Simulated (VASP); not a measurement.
**CdS: vibrations by perturbation theory with PBE**

Crystal: CdS.

```xyz
4
Lattice="4.1500 0.0000 0.0000 -2.0750 3.5940 0.0000 0.0000 0.0000 6.7370" Properties=species:S:1:pos:R:3 pbc="T T T"
Cd    2.0750    1.1980    3.3685
Cd    0.0000    2.3960    0.0000
S     2.0750    1.1980    5.8949
S     0.0000    2.3960    2.5264
```

```json
{
 "Program": "VASP 6.6.1",
 "Task": "vibrations by perturbation theory",
 "Functional": "PBE",
 "Potentials or basis": "VASP PAW PBE potentials, release 64 (Cd, S)",
 "Cutoff": "520 eV",
 "k mesh": "7 × 7 × 4",
 "Occupations": "fermi-dirac, width 0.05 eV",
 "Spin": "no spin polarisation",
 "Dipole correction": "no",
 "Further INCAR settings": "ALGO = Normal; EDIFF = 1e-08; NBANDS = 26; IBRION = 8; NSW = 1"
}
```

The highest phonon frequency at Γ, LO-TO splitting left out is 303 cm⁻¹.

Phonon frequencies in cm⁻¹ (negative: imaginary):
| q point | frequencies |
| --- | --- |
| (0.000, 0.000, 0.000) | 0 0 0 37 37 135 234 234 237 248 248 303 |

It took 5.9 min on 1 thread of Intel(R) Xeon(R) 6975P-C (Granite Rapids) (shared host), peak memory 0.63 GiB.

Caveat: the cell stands under pressure or tension, which shifts response properties.
